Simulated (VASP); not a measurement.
# GaN in VASP: single point with PBE+D4

Aim: the single point of GaN with PBE+D4.

All numbers are computed with VASP 6.6.1; they aren't measurements. Logs are shortened: lines on timing, memory, paths and dates and some standing lists are left out, and cuts for length are marked.

## Step 1: The cell of the first run

The cell holds a slab with vacuum, 2 atoms: a = 3.259 Å, b = 3.259 Å, c = 21.320 Å, α = 90.00°, β = 90.00°, γ = 120.00°.

## Step 2: Single point, PBE+D4

INCAR reads:

```
  PREC = Accurate
  ENCUT = 520
  EDIFF = 1E-6
  ISMEAR = 0
  SIGMA = 0.04
  LREAL = F
  LASPH = T
  NELM = 120
  ALGO = Normal
  ISIF = 2
  LWAVE = F
  LCHARG = T
  LDIPOL = T
  IDIPOL = 3
  DIPOL = 0.5 0.5 0.655
  GGA = PE
  IVDW = 13
  LELF = T
  LVHAR = T
  LVACPOTAV = T
  NBANDS = 16
  GGA_COMPAT = F
  NELMDL = -8
```

KPOINTS reads:

```
Automatic mesh
0
Gamma
  12 12 1
```

POSCAR reads:

```
GaN
1.0
    3.2593666036      0.0000000000      0.0000000000
   -1.6296833018      2.8226942789      0.0000000000
    0.0000000000      0.0000000000     21.3200000000
Ga N
1 1
Direct
    0.3333333333      0.6666666667      0.6546971936
    0.6666666667      0.3333333333      0.6561409002
```

Potentials or basis: VASP PAW PBE potentials, release 64 (Ga_d, N).

Run with:

```bash
$ cat potpaw_PBE.64/Ga_d/POTCAR potpaw_PBE.64/N/POTCAR > POTCAR
$ mpirun -np 1 vasp_std > vasp.out
```

OUTCAR:

```text
PREC = Accurate
   ENCUT = 520
   EDIFF = 1E-6
   ISMEAR = 0
   LREAL = F
   LASPH = T
   NELM = 120
   ISIF = 2
   GGA = PE
   IVDW = 13
   NELMDL = -8

 ion  position               nearest neighbor table
   1  0.333  0.667  0.655-   2 1.88   2 1.88   2 1.88
   2  0.667  0.333  0.656-   1 1.88   1 1.88   1 1.88

  LATTYP: Found a hexagonal cell.
 ALAT       =     3.2593666036
 C/A-ratio  =     6.5411482024

  Lattice vectors:

 A1 = (   3.2593666036,   0.0000000000,   0.0000000000)
 A2 = (  -1.6296833018,   2.8226942789,   0.0000000000)
 A3 = (   0.0000000000,   0.0000000000,  21.3200000000)

Analysis of symmetry for initial positions (statically):
=====================================================================
 Subroutine PRICEL returns:
 Original cell was already a primitive cell.

 Routine SETGRP: Setting up the symmetry group for a
 hexagonal supercell.

 Subroutine GETGRP returns: Found  6 space group operations
 (whereof  6 operations were pure point group operations)
 out of a pool of 24 trial point group operations.

The static configuration has the point symmetry C_3v.

Analysis of symmetry for dynamics (positions and initial velocities):
=====================================================================
 Subroutine PRICEL returns:
 Original cell was already a primitive cell.

 Routine SETGRP: Setting up the symmetry group for a
 hexagonal supercell.

 Subroutine GETGRP returns: Found  6 space group operations
 (whereof  6 operations were pure point group operations)
 out of a pool of 24 trial point group operations.

The dynamic configuration has the point symmetry C_3v.

 Subroutine INISYM returns: Found  6 space group operations
 (whereof  6 operations are pure point group operations),
 and found     1 'primitive' translations

----------------------------------------------------------------------------------------

                                     Primitive cell

  volume of cell :     196.1482

  direct lattice vectors                    reciprocal lattice vectors
     3.259366604  0.000000000  0.000000000     0.306808077  0.177135726  0.000000000
    -1.629683302  2.822694279  0.000000000     0.000000000  0.354271452  0.000000000
     0.000000000  0.000000000 21.320000000     0.000000000  0.000000000  0.046904315

  length of vectors
     3.259366604  3.259366604 21.320000000     0.354271452  0.354271452  0.046904315

  position of ions in fractional coordinates (direct lattice)
     0.333333333  0.666666667  0.654697194
     0.666666667  0.333333333  0.656140900

  ion indices of the primitive-cell ions
   primitive index   ion index
                 1           1
                 2           2

----------------------------------------------------------------------------------------

 KPOINTS: Automatic mesh

Automatic generation of k-mesh.
 Grid dimensions read from file:
 generate k-points for:   12   12    1

 Generating k-lattice:

  Cartesian coordinates                     Fractional coordinates (reciprocal lattice)
     0.025567340  0.014761310  0.000000000     0.083333333 -0.000000000  0.000000000
     0.000000000  0.029522621  0.000000000     0.000000000  0.083333333  0.000000000
     0.000000000  0.000000000  0.046904315     0.000000000  0.000000000  1.000000000

  Length of vectors
     0.029522621  0.029522621  0.046904315

  Shift w.r.t. Gamma in fractional coordinates (k-lattice)
     0.000000000  0.000000000  0.000000000

 Subroutine IBZKPT returns following result:
 ===========================================

 Found     19 irreducible k-points:

 Following reciprocal coordinates:
            Coordinates               Weight
  0.000000  0.000000  0.000000      1.000000
  0.083333  0.000000  0.000000      6.000000
  0.166667  0.000000  0.000000      6.000000
  0.250000  0.000000  0.000000      6.000000
  0.333333  0.000000  0.000000      6.000000
  0.416667  0.000000  0.000000      6.000000
[... 11 lines left out ...]
  0.333333  0.250000  0.000000     12.000000
  0.333333  0.333333  0.000000      2.000000
   k-points           NKPTS =     19   k-points in BZ     NKDIM =     19   number of bands    NBANDS=     16
   number of dos      NEDOS =    301   number of ions     NIONS =      2
   total plane-waves  NPLWV =  92160
   dimension x,y,z NGX =    24 NGY =   24 NGZ =  160
   dimension x,y,z NGXF=    48 NGYF=   48 NGZF=  320
   ions per type =               1   1
   NGX,Y,Z   is equivalent  to a cutoff of  12.24, 12.24, 12.48 a.u.
   NGXF,Y,Z  is equivalent  to a cutoff of  24.48, 24.48, 24.95 a.u.
 SYSTEM =  unknown system
   PREC   = accura    normal or accurate (medium, high low for compatibility)
   ISTART =      0    job   : 0-new  1-cont  2-samecut
   ICHARG =      2    charge: 1-file 2-atom 10-const
   ISPIN  =      1    spin polarized calculation?
   LNONCOLLINEAR =      F non collinear calculations
   LSORBIT =      F    spin-orbit coupling
   LASPH  =      T    aspherical Exc in radial PAW
   ENCUT  =  520.0 eV  38.22 Ry    6.18 a.u.   6.06  6.06 39.64*2*pi/ulx,y,z
   NELM   =    120;   NELMIN=  2; NELMDL= -8     # of ELM steps
   EDIFF  = 0.1E-05   stopping-criterion for ELM
   LREAL  =      F    real-space projection
   EDIFFG = 0.1E-04   stopping-criterion for IOM
   NSW    =      0    number of steps for IOM
   IBRION =     -1    ionic relax: 0-MD 1-quasi-New 2-CG
   NFREE  =      0    steps in history (QN), initial steepest desc. (CG)
   ISIF   =      2    stress and relaxation
   ISYM   =      2    0-nonsym 1-usesym 2-fastsym
   POTIM  = 0.5000    time-step for ionic-motion
   TEBEG  =    0.0;   TEEND  =   0.0 temperature during run
   PSTRESS=    0.0 pullay stress
   NELECT =      18.0000    total number of electrons
   NUPDOWN=      -1.0000    fix difference up-down
   EMIN   =  10.00;   EMAX   =-10.00  energy-range for DOS
   EFERMI =   0.00;   METHOD = LEGACY
   ISMEAR =     0;   SIGMA  =   0.04  broadening in eV -4-tet -1-fermi 0-gaus
   EFERMI_NEDOS =   21; number of points for ismear=-14 and -15
   IALGO  =     38    algorithm
   IMIX   =      4    mixing-type and parameters
     AMIX     =   0.40;   BMIX     =  1.00
     AMIX_MAG =   1.60;   BMIX_MAG =  1.00
  volume/ion in A,a.u.               =      98.07       661.84
  Fermi-wavevector in a.u.,A,eV,Ry     =   0.738421  1.395414  7.418796  0.545266
  Thomas-Fermi vector in A             =   1.832340
   LORBIT       =      0    0 simple, 1 ext, 2 COOP (PROOUT), +10 PAW based schemes
   GGA     = PE    functional components
   LHFCALC =     F    Hartree Fock is set to
   AEXX    =    0.0000 exact exchange contribution
   IVDW    =    13    specifies the selected vdW correction
   LEPSILON=     F    determine dielectric tensor
   LRPA    =     F    only Hartree local field effects (RPA)
 non-spin polarized calculation
 Gauss-broadening in eV      SIGMA  =   0.04
  energy-cutoff  :      520.00
  volume of cell :      196.15
 maximum number of plane-waves:      5358
   NGX = 13   NGY = 13   NGZ = 79

 dipolmoment           0.000000      0.000000     -0.000001 electrons x Angstroem

 number of electron      17.9999993 magnetization

 dipolmoment           0.000000      0.000000      0.008862 electrons x Angstroem

 Free energy of the ion-electron system (eV)
  ---------------------------------------------------
  ext. energy  EPLUGINS =         0.00000000
  ---------------------------------------------------
  free energy    TOTEN  =       -11.42965297 eV

  energy without entropy =      -11.42965297  energy(sigma->0) =      -11.42965297

 E-fermi :  -3.8967     XC(G=0):  -2.0561

 val. band max:       -4.1084474933   @ k =   0.3333   0.3333   0.0000
 cond. band min:      -2.2250322726   @ k =   0.0000   0.0000   0.0000
 fundamental gap:      1.8834152207
 Fermi energy:        -3.8966827966

 k-point     1 :       0.0000    0.0000    0.0000
  band No.  band energies     occupation
      1     -19.2097      2.00000
      2     -17.5313      2.00000
      3     -17.5313      2.00000
      4     -17.3487      2.00000
      5     -17.3487      2.00000
      6     -16.6442      2.00000
[... 8 lines left out ...]
     15       2.8968      0.00000
     16       3.2443      0.00000

 k-point     2 :       0.0833    0.0000    0.0000
  band No.  band energies     occupation
      1     -19.1629      2.00000
      2     -17.5367      2.00000
      3     -17.5144      2.00000
      4     -17.3558      2.00000
      5     -17.3497      2.00000
      6     -16.6038      2.00000
[... 8 lines left out ...]
     15       3.0413      0.00000
     16       3.3063      0.00000

 k-point     3 :       0.1667    0.0000    0.0000
  band No.  band energies     occupation
      1     -19.0398      2.00000
      2     -17.5456      2.00000
      3     -17.4675      2.00000
      4     -17.3751      2.00000
      5     -17.3525      2.00000
      6     -16.4784      2.00000
[... 8 lines left out ...]
     15       3.4429      0.00000
     16       3.4959      0.00000

 k-point     4 :       0.2500    0.0000    0.0000
  band No.  band energies     occupation
      1     -18.8874      2.00000
      2     -17.5443      2.00000
      3     -17.4023      2.00000
      4     -17.4010      2.00000
      5     -17.3559      2.00000
      6     -16.2569      2.00000
[... 8 lines left out ...]
     15       3.8367      0.00000
     16       3.9533      0.00000
[... 229 lines left out ...]
 k-point    17 :       0.2500    0.2500    0.0000
  band No.  band energies     occupation
      1     -18.6356      2.00000
      2     -17.5479      2.00000
      3     -17.4351      2.00000
      4     -17.3812      2.00000
      5     -17.2838      2.00000
      6     -15.4682      2.00000
[... 8 lines left out ...]
     15       5.2654      0.00000
     16       5.4989      0.00000

 k-point    18 :       0.3333    0.2500    0.0000
  band No.  band energies     occupation
      1     -18.5969      2.00000
      2     -17.5448      2.00000
      3     -17.4383      2.00000
      4     -17.3883      2.00000
      5     -17.2724      2.00000
      6     -15.2428      2.00000
[... 8 lines left out ...]
     15       6.1872      0.00000
     16       6.2388      0.00000

 k-point    19 :       0.3333    0.3333    0.0000
  band No.  band energies     occupation
      1     -18.5798      2.00000
      2     -17.5490      2.00000
      3     -17.4361      2.00000
      4     -17.3943      2.00000
      5     -17.2716      2.00000
      6     -15.1515      2.00000
[... 8 lines left out ...]
     15       6.8628      0.00000
     16       7.1513      0.00000

------------------------ aborting loop because EDIFF is reached ----------------------------------------

  DFT-D4 for vdW energy calculation

  Edisp (eV):   -0.30505

  FORCE on cell =-STRESS in cart. coord.  units (eV):
  Direction    XX          YY          ZZ          XY          YZ          ZX
  --------------------------------------------------------------------------------------
  -------------------------------------------------------------------------------------
  Total      -1.91410    -1.91410    -0.01716    -0.00000     0.00000     0.00000
  in kB     -15.63475   -15.63475    -0.14013    -0.00000     0.00000     0.00000
  external pressure =      -10.47 kB  Pullay stress =        0.00 kB

 VOLUME and BASIS-vectors are now :
 -----------------------------------------------------------------------------
  energy-cutoff  :      520.00
  volume of cell :      196.15
      direct lattice vectors                 reciprocal lattice vectors
     3.259366604  0.000000000  0.000000000     0.306808077  0.177135726  0.000000000
    -1.629683302  2.822694279  0.000000000     0.000000000  0.354271452  0.000000000
     0.000000000  0.000000000 21.320000000     0.000000000  0.000000000  0.046904315

 POSITION                                       TOTAL-FORCE (eV/Angst)
 -----------------------------------------------------------------------------------
     -0.00000      1.88180     13.95814         0.000000      0.000000      0.117057
      1.62968      0.94090     13.98892        -0.000000     -0.000000     -0.117057
 -----------------------------------------------------------------------------------
    total drift:                                0.000005     -0.000002      0.000048

  FREE ENERGIE OF THE ION-ELECTRON SYSTEM (eV)
  ---------------------------------------------------
  free  energy   TOTEN  =       -11.7346981731 eV

  energy  without entropy=      -11.7346981731  energy(sigma->0) =      -11.73469817

 vacuum level on the upper side and lower side of the slab         1.293         1.119
```

It took 93 s on 1 thread of Intel Xeon 8259CL, shared host; peak memory 0.28 GiB.

What came out:

| Property | Result |
| --- | --- |
| Free energy | -11.7347 eV |
| Largest force | 0.117 eV/Å |
| Band gap on the k mesh | 1.88 eV (least direct gap 2.29 eV) |
| Dispersion energy per atom | -0.153 eV |

Forces in eV/Å, atoms in the order of the input:
```
Ga   0.000  0.000  0.117
N    0.000  0.000 -0.117
```
